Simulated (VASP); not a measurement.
The system is Pb.

```
Pb
1.0
     0.00000    2.47954    2.47954
     2.47954    0.00000    2.47954
     2.47954    2.47954    0.00000
Pb
1
Direct
  0.00000 0.00000 0.00000
```

```yaml
Program: VASP 6.6.1
Task: relaxation of cell and atoms
Functional: LDA
Potentials_or_basis: VASP PAW LDA potentials, release 64 (Pb_d)
Cutoff: 500 eV
k_mesh: 14 × 14 × 14
Occupations: gaussian, width 0.1 eV
Spin: no spin polarisation
```

At the start: pressure -2.2 GPa; volume 30.49 Å³/atom.

Problem. How do energy, volume and symmetry change on relaxing?

Solution. Over 3 steps the energy falls by 9.6 meV/atom and the volume is 29.12 Å³/atom (-4.5 %); space group Fm-3m (No. 225, to 0.1 Å) before and after.

Step by step:
```
step  energy change (eV)  largest force (eV/Å)  pressure (GPa)  volume (Å³)
   1              0.0000                0.0000           -2.15        30.49
   2             -0.0086                0.0000            0.78        28.72
   3             -0.0096                0.0000            0.00        29.12
```

Final structure:
```cif
data_structure
_symmetry_space_group_name_H-M 'P 1'
_symmetry_Int_Tables_number 1
_cell_length_a 3.4535
_cell_length_b 3.4535
_cell_length_c 3.4535
_cell_angle_alpha 60.000
_cell_angle_beta 60.000
_cell_angle_gamma 60.000
_cell_volume 29.12
loop_
_atom_site_label
_atom_site_type_symbol
_atom_site_fract_x
_atom_site_fract_y
_atom_site_fract_z
_atom_site_occupancy
Pb1 Pb 0.00000 0.00000 0.00000 1
```

Timing: the LDA cell relaxation behind this took 87 s of wall time on one MPI rank of Intel Xeon 8481C. The command was `mpirun -np 1 vasp_std > vasp.out`. The host was shared with other jobs, which can slow a run.
